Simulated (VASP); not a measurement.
Input of a VASP 6.6.1 run:

The input INCAR:

```
ALGO = Normal ; EDIFF = 1E-6
ENCUT = 500 ; GGA = PE
GGA_COMPAT = False ; ISIF = 2
ISMEAR = -1 ; ISPIN = 2
IVDW = 13 ; LASPH = True
LCHARG = True ; LELF = True
LMAXMIX = 4 ; LORBIT = 11
LREAL = False ; LVHAR = True
LWAVE = False ; MAGMOM = 1.5
NBANDS = 16 ; NELM = 200
PREC = Accurate ; SIGMA = 0.15
```

Contents of KPOINTS:

```
Automatic mesh
0
Gamma
  11 11 11
  0.5 0.5 0.5
```

The input POSCAR:

```
V
1.0
   -1.5143500000      1.5143500000      1.5143500000
    1.5143500000     -1.5143500000      1.5143500000
    1.5143500000      1.5143500000     -1.5143500000
V
1
Direct
    0.0000000000      0.0000000000      0.0000000000
```

Potentials or basis: VASP PAW PBE potentials, release 64 (V_sv).

The run is started by

```sh
$ cat potpaw_PBE.64/V_sv/POTCAR > POTCAR
$ mpirun -np 1 vasp_std > vasp.out
```

(1) Predict the dispersion energy per atom.

(2) What does it give for the net moment?

Results:

(1) -0.318 eV.

(2) 0.00 μB per cell.

Caveat: the cell stands under tension; the moments typed at the start vanished in this run.

The PBE+D4 single point behind this needed 39 s on one MPI rank of Intel Xeon 8481C. The host was shared with other jobs, which can slow a run.
